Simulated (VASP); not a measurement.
Wanted: the native input for a VASP 6.6.1 run.

```
Task                   : single point
Functional             : PBE
Potentials or basis    : VASP PAW PBE potentials, release 64 (Mg, B)
Cutoff                 : 600 eV
k mesh                 : 6 × 6 × 4
Occupations            : gaussian, width 0.1 eV
Spin                   : no spin polarisation
Dipole correction      : no
Further INCAR settings : ALGO = Normal; EDIFF = 1e-06; NBANDS = 14
```

The structure of Mg2B3 lies in POSCAR:

```
Mg2B3
1.0
    3.8817278800      0.0000000000      0.0000000000
   -1.9408639400      3.3616749600      0.0000000000
    0.0000000000      0.0000000000      5.4007504800
Mg B
2 3
Direct
    0.3333333300      0.6666666700      0.0000000000
    0.6666666700      0.3333333300      0.0000000000
    0.3333333300      0.6666666700      0.5000000000
    0.6666666700      0.3333333300      0.5000000000
    0.0000000000      0.0000000000      0.5000000000
```

The cell was generated, and may not be a known phase.

One way to write it, as run:

INCAR

```
SYSTEM = Mg2B3
PREC     = Accurate       ! precision mode
ENCUT    = 600            ! plane-wave cutoff, eV
EDIFF    = 1E-6           ! SCF threshold, eV
ISMEAR   = 0              ! smearing method
SIGMA    = 0.1            ! smearing width, eV
LREAL    = .False.        ! projectors in reciprocal space
LASPH    = .True.         ! aspherical terms in the spheres
NELM     = 120            ! most SCF steps
ALGO     = Normal         ! electronic algorithm
ISIF     = 2              ! what is computed and relaxed
LWAVE    = .False.        ! write WAVECAR
LCHARG   = .True.         ! write CHGCAR
GGA      = PE             ! functional
LELF     = .True.         ! ELF
LVHAR    = .True.       
NBANDS   = 14             ! bands
GGA_COMPAT= .False.
```

KPOINTS

```
regular mesh
0
Gamma
  6 6 4
  0 0 0
```

Potentials or basis: VASP PAW PBE potentials, release 64 (Mg, B).

The run is started by

```bash
$ cat potpaw_PBE.64/Mg/POTCAR potpaw_PBE.64/B/POTCAR > POTCAR
$ mpirun -np 1 vasp_std > vasp.out
```

It gave:

The pressure is -2.7 GPa and the band gap on the k mesh is zero (an odd number of electrons rules out a gap without spin polarisation).

Caveat: the stress differs along the axes, from -8 to 0 GPa; an odd number of electrons without spin polarisation forces a metal; a magnetic or distorted state may lie lower.

It took 29 s on 1 thread of Intel Xeon 8481C, with other jobs on the host, peak memory 0.21 GiB.
